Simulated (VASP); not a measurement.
Wanted: the native input for a VASP 6.6.1 run.

- Task: single point
- Functional: PBE
- Potentials or basis: VASP PAW PBE potentials, release 64 (Ga_d, P, As)
- Cutoff: 520 eV
- k mesh: 10 × 10 × 4
- Occupations: gaussian, width 0.02 eV
- Spin: no spin polarisation
- Dipole correction: no
- Further INCAR settings: ALGO = Normal; EDIFF = 1e-06; NBANDS = 46

The structure of Ga4As3P lies in POSCAR:

```
Ga4As3P
1.0
    4.0188733388      0.0000000000      0.0000000000
    0.0000000000      4.0188733388      0.0000000000
    0.0000000000      0.0000000000     11.3713468086
Ga P As
4 1 3
Direct
    0.5000000000      0.0000000000      0.6181456499
    0.0000000000      0.5000000000      0.8725962315
    0.5000000000      0.0000000000      0.1274037685
    0.0000000000      0.5000000000      0.3818543501
    0.0000000000      0.0000000000      0.5000000000
    0.0000000000      0.0000000000      0.0000000000
    0.5000000000      0.5000000000      0.2545708365
    0.5000000000      0.5000000000      0.7454291635
```

One way to write it, as run:

INCAR

```
SYSTEM = Ga4As3P
  ALGO = Normal
  EDIFF = 1E-6
  ENCUT = 520
  GGA = PE
  ISIF = 2
  ISMEAR = 0
  LASPH = .True.
  LCHARG = .True.
  LELF = .True.
  LREAL = .False.
  LVHAR = .True.
  LWAVE = .False.
  NBANDS = 46
  NELM = 60
  PREC = Accurate
  SIGMA = 0.02
```

KPOINTS

```
k-points
0
Gamma
  10 10 4
  0 0 0
```

Potentials or basis: VASP PAW PBE potentials, release 64 (Ga_d, P, As).

The run is started by

```sh
$ cat potpaw_PBE.64/Ga_d/POTCAR potpaw_PBE.64/P/POTCAR potpaw_PBE.64/As/POTCAR > POTCAR
$ mpirun -np 1 vasp_std > vasp.out
```

It gave:

The pressure is 0.1 GPa and the largest force is 0.015 eV/Å. The band gap on the k mesh is 0.47 eV.

Caveat: semilocal functionals underestimate gaps, and a narrow one can read as zero.

Run time: 12 min on 1 thread of Intel(R) Xeon(R) Platinum 8259CL CPU @ 2.50GHz (Skylake/Cascade Lake) (shared host), peak memory 0.55 GiB.
